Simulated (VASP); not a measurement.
Write the native input for VASP 6.6.1 that does the following.

```yaml
Task: single point
Functional: r2SCAN
Potentials_or_basis: VASP PAW PBE potentials, release 64 (Zn, S)
Cutoff: 520 eV
k_mesh: 8 × 8 × 8
Occupations: gaussian, width 0.01 eV
Spin: no spin polarisation
Dipole_correction: no
Further_INCAR_settings: ALGO = Normal; EDIFF = 1e-06; NBANDS = 16
```

ZnS:

```
CELL_PARAMETERS angstrom
0.00000 2.65361 2.65361
2.65361 0.00000 2.65361
2.65361 2.65361 0.00000
ATOMIC_POSITIONS crystal
Zn 0.75000 0.75000 0.75000
S 0.00000 0.00000 0.00000
```

The input as run:

POSCAR

```
ZnS
1.0
    0.0000000000      2.6536100892      2.6536100892
    2.6536100892      0.0000000000      2.6536100892
    2.6536100892      2.6536100892      0.0000000000
Zn S
1 1
Direct
    0.7500000000      0.7500000000      0.7500000000
    0.0000000000      0.0000000000      0.0000000000
```

INCAR.step1

```
PREC = Accurate
ENCUT = 520
ISMEAR = 0
SIGMA = 0.01
LREAL = False
LASPH = True
NELM = 60
NBANDS = 16
GGA = PE
ALGO = Normal
EDIFF = 1E-4
LWAVE = True
LCHARG = False
```

INCAR.step2

```
PREC = Accurate
ENCUT = 520
EDIFF = 1E-6
ISMEAR = 0
SIGMA = 0.01
LREAL = False
LASPH = True
NELM = 60
ALGO = Normal
ISIF = 2
LWAVE = False
LCHARG = False
METAGGA = R2SCAN
LMIXTAU = True
NBANDS = 16
ISTART = 1
```

KPOINTS

```
regular mesh
0
Gamma
  8 8 8
```

Potentials or basis: VASP PAW PBE potentials, release 64 (Zn, S).

Launch:

```console
$ cat potpaw_PBE.64/Zn/POTCAR potpaw_PBE.64/S/POTCAR > POTCAR
$ cp INCAR.step1 INCAR
$ mpirun -np 1 vasp_std > vasp.out
$ cp INCAR.step2 INCAR
$ mpirun -np 1 vasp_std > vasp.out
```

It gave:

```json
{"Pressure": "4.0 GPa", "Band gap on the k mesh": "2.93 eV"}
```

Caveat: the cell stands under pressure; the PAW data sets were made with another functional, which shifts forces and pressure a little.

It took 70 s on 1 thread of Intel(R) Xeon(R) Platinum 8259CL CPU @ 2.50GHz (Skylake/Cascade Lake) (shared host), peak memory 0.17 GiB.
